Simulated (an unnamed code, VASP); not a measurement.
**MgZn2TeSe2 in VASP and in the unnamed code**

```
Mg Zn Te Se
1.0
     5.21467    0.00000    0.00000
     0.00000    5.21467    0.00000
     0.00000    0.00000    5.74848
Mg Zn Te Se
1 2 1 2
Direct
  0.00000 0.00000 0.50000
  0.00000 0.50000 0.00000
  0.50000 0.00000 0.00000
  0.00000 0.00000 0.00000
  0.50000 0.50000 0.25231
  0.50000 0.50000 0.74769
```

Change from the starting cell: species swapped into the YCr2Si2C type (P4/mmm, No. 123).

Alike in both runs: functional PBE; k mesh 8 × 8 × 8; occupations gaussian, width 0.1 eV; no spin polarisation.

The unnamed code relaxed the structure, and its values are those at the end. VASP's run is a single point on that final structure, the one shown.

```csv
,VASP,unnamed code
version,VASP 6.6.1,unnamed code
potentials or method,"VASP PAW PBE potentials, release 64 (Mg, Zn, Te, Se)","scalar-relativistic, plane waves, PAW"
plane-wave cutoff (eV),520,420
valence electrons in the cell,44,82
```

```csv
,VASP,unnamed code,unnamed code less VASP
gap on the k mesh at the Fermi level (eV),none,none,-
pressure (GPa),0.1,0.0,-0.07
```

A gap of «none» marks a metal or a gap that the smearing closes. VASP's potentials hold 44 valence electrons a cell and the unnamed code's 82, so a difference there can come from the potentials and not from the codes.

Neither program's run includes spin-orbit coupling.

Run times:

- unnamed code: 216 s of wall time on 1 thread of an Intel Xeon Platinum 8375C (Ice Lake), started by `dft run input.yaml --threads 1 --pin off --max-ram 2560MiB --backend cpu --events-out ev --progress --plain --runs-dir out`.

Each time is that of a single run on a shared host, so it is rough. The unnamed code's time covers its whole relaxation, of 5 steps. The unnamed code was a development build. These times show the scale of the cost.
